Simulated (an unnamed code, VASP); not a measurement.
## SiSn4: VASP beside the unnamed code

```
Si Sn
1.0
     3.50915    2.02601    3.53603
    -3.50915    2.02601    3.53603
     0.00000   -4.05202    3.53603
Si Sn
1 4
Direct
  0.50000 0.50000 0.50000
  0.00000 0.00000 0.50000
  0.50000 0.00000 0.00000
  0.00000 0.50000 0.00000
  0.00000 0.00000 0.00000
```

Alike in both runs: task relaxation of cell and atoms; functional PBE; k mesh 3 × 3 × 3; occupations gaussian, width 0.1 eV; no spin polarisation.

|  | VASP | unnamed code |
| --- | --- | --- |
| version | VASP 6.6.1 | unnamed code |
| potentials or method | VASP PAW PBE potentials, release 64 (Si, Sn_d), cutoff 600 eV | scalar-relativistic, plane waves, PAW |
| valence electrons in the cell | 60 | 60 |

The unnamed code gave:

```
gap on the k mesh at the Fermi level, each at its own relaxed structure (eV) : none
relaxed volume (Å³/atom)                                                     : 35.41
relaxed cell length with the largest relative difference (Å)                 : 6.459
```

Q: What did VASP give for the same quantities?

A: gap on the k mesh at the Fermi level, each at its own relaxed structure (eV): none; relaxed volume (Å³/atom): 35.02; relaxed cell length with the largest relative difference (Å): 6.430.

A gap of «none» marks a metal or a gap that the smearing closes.

The k mesh is coarse, so the values compare programs but aren't converged. Noted on VASP's run: the volume moved by over 15 %.

Cost of the runs:

|  | VASP | unnamed code |
| --- | --- | --- |
| wall time | not given | 31 s |
| run on | 1 core | 1 thread |
| processor | Intel Xeon Platinum 8488C (Sapphire Rapids) | Intel Xeon Platinum 8488C (Sapphire Rapids) |
| launch command | `mpirun -np 1 vasp_std > vasp.out` | `dft run input.yaml --threads 1 --pin off --max-ram 2560MiB --backend cpu --events-out ev --progress --plain --runs-dir out` |

Each time is that of a single run on a shared host, so it is rough. The unnamed code's time covers its whole relaxation, of 15 steps. The unnamed code was a development build. These times show the scale of the cost.
